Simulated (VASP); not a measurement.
# Mg2ZrSi2 (P4/mmm) in VASP: single point with HSE06

Aim: the single point of Mg2ZrSi2 with HSE06.

Program: VASP 6.6.1. These are calculated values, not measurements. Logs are shortened: lines on timing, memory, paths and dates and some standing lists are left out, and cuts for length are marked.

**1. The cell of the first run**

It takes space group P4/mmm (No. 123, tetragonal). Conventional cell: a = 4.080 Å, b = 4.080 Å, c = 5.535 Å, α = 90.00°, β = 90.00°, γ = 90.00°. Mg (site symmetry mmm) has 4 Si at 2.50 Å and 4 Mg at 2.89 Å within 3.3 Å. Si (site symmetry 4mm) has 4 Mg at 2.50 Å and 2 Si at 2.66 to 2.88 Å and 4 Zr at 3.18 Å within 3.3 Å. Zr (site symmetry 4/mmm) has 8 Si at 3.18 Å and 8 Mg at 3.44 Å and 4 Zr at 4.08 Å within 4.2 Å.

**2. Single point, HSE06**

File POSCAR:

```
Mg2ZrSi2
1.0
    4.0804560000      0.0000000000      0.0000000000
    0.0000000000      4.0804560000      0.0000000000
    0.0000000000      0.0000000000      5.5350180000
Mg Si Zr
2 2 1
Direct
    0.0000000000      0.5000000000      0.5000000000
    0.5000000000      0.0000000000      0.5000000000
    0.5000000000      0.5000000000      0.2400000000
    0.5000000000      0.5000000000      0.7600000000
    0.0000000000      0.0000000000      0.0000000000
```

File INCAR.step1:

```
SYSTEM = Mg2ZrSi2
ALGO     = Normal         ! electronic algorithm
EDIFF    = 1E-5           ! SCF threshold, eV
ENCUT    = 520            ! plane-wave cutoff, eV
GGA      = PE             ! functional
GGA_COMPAT= .False.      
ISIF     = 2              ! what is computed and relaxed
ISMEAR   = 1              ! smearing method
LASPH    = .True.         ! aspherical terms in the spheres
LCHARG   = .False.        ! write CHGCAR
LREAL    = .False.        ! projectors in reciprocal space
LWAVE    = .True.         ! write WAVECAR
NBANDS   = 20             ! bands
NELM     = 120            ! most SCF steps
PREC     = Accurate       ! precision mode
SIGMA    = 0.057          ! smearing width, eV
```

File INCAR.step2:

```
SYSTEM = Mg2ZrSi2
ALGO     = Normal         ! electronic algorithm
EDIFF    = 1E-6           ! SCF threshold, eV
ENCUT    = 520            ! plane-wave cutoff, eV
GGA      = PE             ! functional
GGA_COMPAT= .False.      
HFSCREEN = 0.2079         ! screening, 1/A
ISIF     = 2              ! what is computed and relaxed
ISMEAR   = 1              ! smearing method
ISTART   = 1            
LASPH    = .True.         ! aspherical terms in the spheres
LCHARG   = .False.        ! write CHGCAR
LHFCALC  = .True.         ! exact exchange
LREAL    = .False.        ! projectors in reciprocal space
LWAVE    = .False.        ! write WAVECAR
NBANDS   = 20             ! bands
NELM     = 120            ! most SCF steps
PREC     = Accurate       ! precision mode
PRECFOCK = Normal       
SIGMA    = 0.057          ! smearing width, eV
```

File KPOINTS:

```
k-points
0
Gamma
  3 3 2
  0 0 0
```

Potentials or basis: VASP PAW PBE potentials, release 64 (Mg, Si, Zr_sv).

Launch:

```console
$ cat potpaw_PBE.64/Mg/POTCAR potpaw_PBE.64/Si/POTCAR potpaw_PBE.64/Zr_sv/POTCAR > POTCAR
$ cp INCAR.step1 INCAR
$ mpirun -np 1 vasp_std > vasp.out
$ cp INCAR.step2 INCAR
$ mpirun -np 1 vasp_std > vasp.out
```

OUTCAR:

```text
SYSTEM = Mg2ZrSi2
   EDIFF = 1E-6
   ENCUT = 520
   GGA = PE
   HFSCREEN = 0.2079
   ISIF = 2
   ISMEAR = 1
   ISTART = 1
   LASPH = .True.
   LHFCALC = .True.
   LREAL = .False.
   NELM = 120
   PREC = Accurate
   PRECFOCK = Normal

 ion  position               nearest neighbor table
   1  0.000  0.500  0.500-   3 2.50   4 2.50   3 2.50   4 2.50   2 2.89   2 2.89   2 2.89   2 2.89
                             5 3.44   5 3.44   5 3.44   5 3.44
   2  0.500  0.000  0.500-   3 2.50   4 2.50   3 2.50   4 2.50   1 2.89   1 2.89   1 2.89   1 2.89
                             5 3.44   5 3.44   5 3.44   5 3.44
   3  0.500  0.500  0.240-   1 2.50   2 2.50   2 2.50   1 2.50   4 2.66   4 2.88   5 3.18   5 3.18
                             5 3.18   5 3.18
   4  0.500  0.500  0.760-   1 2.50   2 2.50   2 2.50   1 2.50   3 2.66   3 2.88   5 3.18   5 3.18
                             5 3.18   5 3.18
   5  0.000  0.000  0.000-   3 3.18   4 3.18   3 3.18   4 3.18   3 3.18   4 3.18   3 3.18   4 3.18
                             2 3.44   1 3.44   2 3.44   1 3.44   2 3.44   2 3.44   1 3.44   1 3.44

  LATTYP: Found a simple tetragonal cell.
 ALAT       =     4.0804560000
 C/A-ratio  =     1.3564704533

  Lattice vectors:

 A1 = (   4.0804560000,   0.0000000000,   0.0000000000)
 A2 = (   0.0000000000,   4.0804560000,   0.0000000000)
 A3 = (   0.0000000000,   0.0000000000,   5.5350180000)

Analysis of symmetry for initial positions (statically):
=====================================================================
 Subroutine PRICEL returns:
 Original cell was already a primitive cell.

 Routine SETGRP: Setting up the symmetry group for a
 simple tetragonal supercell.

 Subroutine GETGRP returns: Found 16 space group operations
 (whereof 16 operations were pure point group operations)
 out of a pool of 16 trial point group operations.

The static configuration has the point symmetry D_4h.

Analysis of symmetry for dynamics (positions and initial velocities):
=====================================================================
 Subroutine PRICEL returns:
 Original cell was already a primitive cell.

 Routine SETGRP: Setting up the symmetry group for a
 simple tetragonal supercell.

 Subroutine GETGRP returns: Found 16 space group operations
 (whereof 16 operations were pure point group operations)
 out of a pool of 16 trial point group operations.

The dynamic configuration has the point symmetry D_4h.

 Subroutine INISYM returns: Found 16 space group operations
 (whereof 16 operations are pure point group operations),
 and found     1 'primitive' translations

----------------------------------------------------------------------------------------

                                     Primitive cell

  volume of cell :      92.1587

  direct lattice vectors                    reciprocal lattice vectors
     4.080456000  0.000000000  0.000000000     0.245070649  0.000000000  0.000000000
     0.000000000  4.080456000  0.000000000     0.000000000  0.245070649  0.000000000
     0.000000000  0.000000000  5.535018000     0.000000000  0.000000000  0.180667886

  length of vectors
     4.080456000  4.080456000  5.535018000     0.245070649  0.245070649  0.180667886

  position of ions in fractional coordinates (direct lattice)
     0.000000000  0.500000000  0.500000000
     0.500000000  0.000000000  0.500000000
     0.500000000  0.500000000  0.240000000
     0.500000000  0.500000000  0.760000000
     0.000000000  0.000000000  0.000000000

  ion indices of the primitive-cell ions
   primitive index   ion index
                 1           1
                 2           2
                 3           3
                 4           4
                 5           5

----------------------------------------------------------------------------------------

 KPOINTS: k-points

Automatic generation of k-mesh.
 Grid dimensions read from file:
 generate k-points for:    3    3    2

 Generating k-lattice:

  Cartesian coordinates                     Fractional coordinates (reciprocal lattice)
     0.081690216  0.000000000  0.000000000     0.333333333  0.000000000  0.000000000
     0.000000000  0.081690216  0.000000000     0.000000000  0.333333333  0.000000000
     0.000000000  0.000000000  0.090333943     0.000000000  0.000000000  0.500000000

  Length of vectors
     0.081690216  0.081690216  0.090333943

  Shift w.r.t. Gamma in fractional coordinates (k-lattice)
     0.000000000  0.000000000  0.000000000

 Subroutine IBZKPT returns following result:
 ===========================================

 Found      6 irreducible k-points:

 Following reciprocal coordinates:
            Coordinates               Weight
  0.000000  0.000000  0.000000      1.000000
  0.333333  0.000000  0.000000      4.000000
  0.333333  0.333333  0.000000      4.000000
  0.000000  0.000000  0.500000      1.000000
  0.333333  0.000000  0.500000      4.000000
  0.333333  0.333333  0.500000      4.000000
   k-points           NKPTS =      6   k-points in BZ     NKDIM =     18   number of bands    NBANDS=     20
   number of dos      NEDOS =    301   number of ions     NIONS =      5
   total plane-waves  NPLWV =  37800
   dimension x,y,z NGX =    30 NGY =   30 NGZ =   42
   dimension x,y,z NGXF=    60 NGYF=   60 NGZF=   84
   ions per type =               2   2   1
   NGX,Y,Z   is equivalent  to a cutoff of  12.22, 12.22, 12.61 a.u.
   NGXF,Y,Z  is equivalent  to a cutoff of  24.45, 24.45, 25.23 a.u.
 SYSTEM =  Mg2ZrSi2
   PREC   = accura    normal or accurate (medium, high low for compatibility)
   ISTART =      1    job   : 0-new  1-cont  2-samecut
   ICHARG =      0    charge: 1-file 2-atom 10-const
   ISPIN  =      1    spin polarized calculation?
   LNONCOLLINEAR =      F non collinear calculations
   LSORBIT =      F    spin-orbit coupling
   LASPH  =      T    aspherical Exc in radial PAW
   ENCUT  =  520.0 eV  38.22 Ry    6.18 a.u.   7.59  7.59 10.29*2*pi/ulx,y,z
   NELM   =    120;   NELMIN=  2; NELMDL=  0     # of ELM steps
   EDIFF  = 0.1E-05   stopping-criterion for ELM
   LREAL  =      F    real-space projection
   EDIFFG = 0.1E-04   stopping-criterion for IOM
   NSW    =      0    number of steps for IOM
   IBRION =     -1    ionic relax: 0-MD 1-quasi-New 2-CG
   NFREE  =      0    steps in history (QN), initial steepest desc. (CG)
   ISIF   =      2    stress and relaxation
   ISYM   =      3    0-nonsym 1-usesym 2-fastsym
   POTIM  = 0.5000    time-step for ionic-motion
   TEBEG  =    0.0;   TEEND  =   0.0 temperature during run
   PSTRESS=    0.0 pullay stress
   NELECT =      24.0000    total number of electrons
   NUPDOWN=      -1.0000    fix difference up-down
   EMIN   =  10.00;   EMAX   =-10.00  energy-range for DOS
   EFERMI =   0.00;   METHOD = LEGACY
   ISMEAR =     1;   SIGMA  =   0.06  broadening in eV -4-tet -1-fermi 0-gaus
   EFERMI_NEDOS =   21; number of points for ismear=-14 and -15
   IALGO  =     38    algorithm
   IMIX   =      1    mixing-type and parameters
     AMIX     =   0.40;   BMIX     =  1.00
     AMIX_MAG =   1.60;   BMIX_MAG =  1.00
  volume/ion in A,a.u.               =      18.43       124.38
  Fermi-wavevector in a.u.,A,eV,Ry     =   1.045442  1.975598 14.870461  1.092948
  Thomas-Fermi vector in A             =   2.180237
   LORBIT       =      0    0 simple, 1 ext, 2 COOP (PROOUT), +10 PAW based schemes
   GGA     = PE    functional components
   LHFCALC =     T    Hartree Fock is set to
   PRECFOCK=normal    Normal, Fast or Accurate (Low or Medium for compatibility)
   ENCUT4O =  -1.0   cutoff for four orbital integrals eV
   NKREDX  =     1    reduce k-point grid by
   NKREDY  =     1    reduce k-point grid by
   NKREDZ  =     1    reduce k-point grid by
   AEXX    =    0.2500 exact exchange contribution
   HFSCREEN=    0.2079 screening length (either q_TF or 0.3 A-1)
   HFSCREENC=   0.2079 screening length for correlation (either q_TF or 0.3 A-1)
   ENCUTFOCK=  -1.0 apply spherical cutoff to Coloumb kernel
   IVDW    =     0    specifies the selected vdW correction
   LEPSILON=     F    determine dielectric tensor
   LRPA    =     F    only Hartree local field effects (RPA)
 non-spin polarized calculation
 Methfessel and Paxton  Order N= 1 SIGMA  =   0.06
  energy-cutoff  :      520.00
  volume of cell :       92.16
 maximum number of plane-waves:      2516
 NGX is ok and might be reduce to    30

 number of electron      24.0000001 magnetization

 Free energy of the ion-electron system (eV)
  ---------------------------------------------------
  ext. energy  EPLUGINS =         0.00000000
  ---------------------------------------------------
  free energy    TOTEN  =       -24.80759208 eV

  energy without entropy =      -24.80401888  energy(sigma->0) =      -24.80640101

 E-fermi :   6.8238     XC(G=0):  -8.4079

 val. band max:        6.4966033537   @ k =   0.3333   0.3333   0.5000
 cond. band min:       6.8238088868   @ k =   0.3333   0.0000   0.0000
 fundamental gap:      0.3272055331
 Fermi energy:         6.8238088868

 k-point     1 :       0.0000    0.0000    0.0000
  band No.  band energies     occupation
      1     -46.8493      2.00000
      2     -23.4456      2.00000
      3     -23.4456      2.00000
      4     -23.3440      2.00000
      5      -5.4323      2.00000
      6      -0.6554      2.00000
[... 12 lines left out ...]
     19      11.3480      0.00000
     20      11.4645      0.00000

 k-point     2 :       0.3333    0.0000    0.0000
  band No.  band energies     occupation
      1     -46.8473      2.00000
      2     -23.4944      2.00000
      3     -23.4399      2.00000
      4     -23.3388      2.00000
      5      -4.6994      2.00000
      6      -0.3511      2.00000
[... 12 lines left out ...]
     19      11.1150      0.00000
     20      12.3603      0.00000

 k-point     3 :       0.3333    0.3333    0.0000
  band No.  band energies     occupation
      1     -46.8452      2.00000
      2     -23.4884      2.00000
      3     -23.4881      2.00000
      4     -23.3327      2.00000
      5      -4.1770      2.00000
      6       0.2599      2.00000
[... 12 lines left out ...]
     19      11.2078      0.00000
     20      12.6409      0.00000

 k-point     4 :       0.0000    0.0000    0.5000
  band No.  band energies     occupation
      1     -46.8492      2.00000
      2     -23.4462      2.00000
      3     -23.4462      2.00000
      4     -23.3476      2.00000
      5      -4.3750      2.00000
      6      -3.7199      2.00000
[... 12 lines left out ...]
     19       9.7506      0.00000
     20      10.2262      0.00000

 k-point     5 :       0.3333    0.0000    0.5000
  band No.  band energies     occupation
      1     -46.8473      2.00000
      2     -23.4938      2.00000
      3     -23.4405      2.00000
      4     -23.3415      2.00000
      5      -3.8257      2.00000
      6      -2.9510      2.00000
[... 12 lines left out ...]
     19      11.3704      0.00000
     20      12.2023      0.00000

 k-point     6 :       0.3333    0.3333    0.5000
  band No.  band energies     occupation
      1     -46.8452      2.00000
      2     -23.4885      2.00000
      3     -23.4877      2.00000
      4     -23.3359      2.00000
      5      -3.2246      2.00000
      6      -2.5662      2.00000
[... 12 lines left out ...]
     19      10.5828      0.00000
     20      13.2500      0.00000

------------------------ aborting loop because EDIFF is reached ----------------------------------------

  FORCE on cell =-STRESS in cart. coord.  units (eV):
  Direction    XX          YY          ZZ          XY          YZ          ZX
  --------------------------------------------------------------------------------------
  -------------------------------------------------------------------------------------
  Total       -0.5956330     -0.5956330      1.2178052      0.0000000      0.0000000      0.0000000
  in kB      -10.3550666    -10.3550666     21.1715174      0.0000000      0.0000000      0.0000000
  external PRESSURE =       0.1537947 kB  Pullay stress =       0.0000000 kB

 VOLUME and BASIS-vectors are now :
 -----------------------------------------------------------------------------
  energy-cutoff  :      520.00
  volume of cell :       92.16
      direct lattice vectors                 reciprocal lattice vectors
     4.080456000  0.000000000  0.000000000     0.245070649  0.000000000  0.000000000
     0.000000000  4.080456000  0.000000000     0.000000000  0.245070649  0.000000000
     0.000000000  0.000000000  5.535018000     0.000000000  0.000000000  0.180667886

 POSITION                                       TOTAL-FORCE (eV/Angst)
 -----------------------------------------------------------------------------------
      0.00000      2.04023      2.76751         0.000000      0.000000      0.000000
      2.04023      0.00000      2.76751         0.000000      0.000000      0.000000
      2.04023      2.04023      1.32840         0.000000     -0.000000     -3.814047
      2.04023      2.04023      4.20661         0.000000      0.000000      3.814047
      0.00000      0.00000      0.00000         0.000000      0.000000      0.000000
 -----------------------------------------------------------------------------------
    total drift:                               -0.000092     -0.000062     -0.000009

  FREE ENERGIE OF THE ION-ELECTRON SYSTEM (eV)
  ---------------------------------------------------
  free  energy   TOTEN  =       -24.8075920787 eV

  energy  without entropy=      -24.8040188780  energy(sigma->0) =      -24.80640101
```

It took 3.6 min on 1 thread of Intel Xeon (Emerald Rapids), shared host; peak memory 0.31 GiB.

Results:

| Quantity | Value |
| --- | --- |
| Free energy | -24.8076 eV |
| Pressure | 0.0 GPa |
| Largest force | 3.814 eV/Å |
| Band gap on the k mesh | zero (bands 12 and 13 overlap by 0.92 eV) |

Forces in eV/Å, atoms in the order of the input:
```
Mg   0.000  0.000  0.000
Mg   0.000  0.000  0.000
Si   0.000  0.000 -3.814
Si   0.000  0.000  3.814
Zr   0.000  0.000  0.000
```

Caveat: the k points lie up to 0.57 Å⁻¹ apart, too coarse for converged energies and pressures of a metal; the PAW data sets were made with another functional, which shifts forces and pressure a little.

The gap in the log of VASP goes by the Fermi energy; the results here count the filled bands.